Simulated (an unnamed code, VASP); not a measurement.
Two plane-wave programs on BaTiO3

```
Ba Ti O
1.0
     3.89260    0.00000    0.00000
     0.00000    3.89260    0.00000
     0.00000    0.00000    4.03073
Ba Ti O
1 1 3
Direct
  0.50000 0.50000 0.58020
  0.00000 0.00000 0.09572
  0.00000 0.50000 0.06427
  0.50000 0.00000 0.06427
  0.00000 0.00000 0.55553
```

Change from the starting cell: hydrostatic strain -2.0%.

Alike in both runs: task single point; functional PBE; k mesh 6 × 6 × 6; occupations fermi-dirac, width 0.02 eV; no spin polarisation.

```csv
,VASP,unnamed code
version,VASP 6.6.1,unnamed code
potentials or method,"VASP PAW PBE potentials, release 64 (Ba_sv, Ti_sv, O_h)","plane waves, PAW"
plane-wave cutoff (eV),1340,420
valence electrons in the cell,40,40
```

```csv
,VASP,unnamed code,unnamed code less VASP
gap on the k mesh at the Fermi level (eV),1.89,1.95,+0.062
pressure (GPa),15.3,13.2,-2.03
"traceless stress, the component that is largest in VASP (GPa)",-2.95,-2.83,+0.113
rms of the force components (eV/Å),0.033,0.029,-0.0041
```

Atom by atom the forces differ by 0.012 eV/Å (rms over components).

Spin-orbit coupling is off throughout.

Run times:

- unnamed code: 3 s of wall time on 2 threads of an AMD EPYC 7R13 (Zen 3), started by `dft run input.yaml --threads 2 --pin off --max-ram 20275MiB --backend cpu --events-out ev --progress --plain --runs-dir out`.

Each run was timed once on a shared host, so it is rough. A time includes anything else that the run computed. The unnamed code was a development build.
